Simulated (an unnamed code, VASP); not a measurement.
## Two plane-wave programs on Co

File INCAR:

```
SYSTEM = Co
ALGO     = Normal         ! electronic algorithm
EDIFF    = 1E-6           ! SCF threshold, eV
ENCUT    = 690            ! plane-wave cutoff, eV
GGA_COMPAT= .FALSE.      
ISIF     = 2              ! what is computed and relaxed
ISMEAR   = -1             ! smearing method
LASPH    = .TRUE.         ! aspherical terms in the spheres
LCHARG   = .FALSE.        ! write CHGCAR
LREAL    = .FALSE.        ! projectors in reciprocal space
LWAVE    = .FALSE.        ! write WAVECAR
NBANDS   = 32             ! bands
NELM     = 120            ! most SCF steps
PREC     = Accurate       ! precision mode
SIGMA    = 0.1            ! smearing width, eV
```

KPOINTS

```
k-points
0
G
  11 11 15
  0 0 0
```

Contents of POSCAR:

```
Co
1.0
    3.7649786110      0.0000000000      0.0000000000
   -1.8824893055      3.2605671218      0.0000000000
    0.0000000000      0.0000000000      2.3049006355
Co
3
Direct
    0.0000000000      0.0000000000      0.0000000000
    0.3333333333      0.6666666667      0.5000000000
    0.6666666667      0.3333333333      0.5000000000
```

Input for the unnamed code:

```yaml
crystal:
  lattice:
    - [3.764978611, 0.0, 0.0]
    - [-1.8824893055, 3.2605671218, 0.0]
    - [0.0, 0.0, 2.3049006355]
  atoms:
    - { symbol: Co, position: [0.0, 0.0, 0.0] }
    - { symbol: Co, position: [0.3333333333, 0.6666666667, 0.5] }
    - { symbol: Co, position: [0.6666666667, 0.3333333333, 0.5] }
hamiltonian:
  xc: lda
  pseudopotentials:
    kind: paw
    paw:
      Co: "pseudopotentials/Co.paw"
basis:
  ecutwfc: 420
  fft_grid_basis: typed
kpoints:
  mp_grid: { grid: [11, 11, 15], shift: [0, 0, 0] }
magnetization:
  spin_polarized: false
scf:
  occupations: { method: fermi_dirac, width: 0.1 }
  lower_state_search: "off"
output:
  stress: true
  write_density: true
  write_potential: true
  elf: true
  volumetric_format: npy
```

Alike in both runs: task single point; functional LDA; k mesh 11 × 11 × 15; occupations fermi-dirac, width 0.1 eV; no spin polarisation.

|  | VASP | unnamed code |
| --- | --- | --- |
| version | VASP 6.6.1 | unnamed code |
| potentials or method | VASP PAW LDA potentials, release 64 (Co_sv) | plane waves (420 eV) with PAW, scalar-relativistic |
| plane-wave cutoff (eV) | 690 | 420 |
| valence electrons in the cell | 51 | 51 |

|  | VASP | unnamed code | unnamed code less VASP |
| --- | --- | --- | --- |
| pressure (GPa) | 12.4 | 13.4 | +0.93 |
| traceless stress, the component that is largest in VASP (GPa) | -0.21 | -0.18 | +0.031 |

The unnamed code warns that its potentials were made for another functional, while VASP's fit it. LDA's correlation is that of Perdew and Zunger in VASP and of Perdew and Wang (1992) in the unnamed code.

Run times:

- unnamed code: 3.4 s of wall time on 2 threads of an Arm Neoverse V2.

Each time is that of a single run on a host shared with other jobs, which can slow it. A run may also have computed things that aren't shown. The unnamed code was a development build.
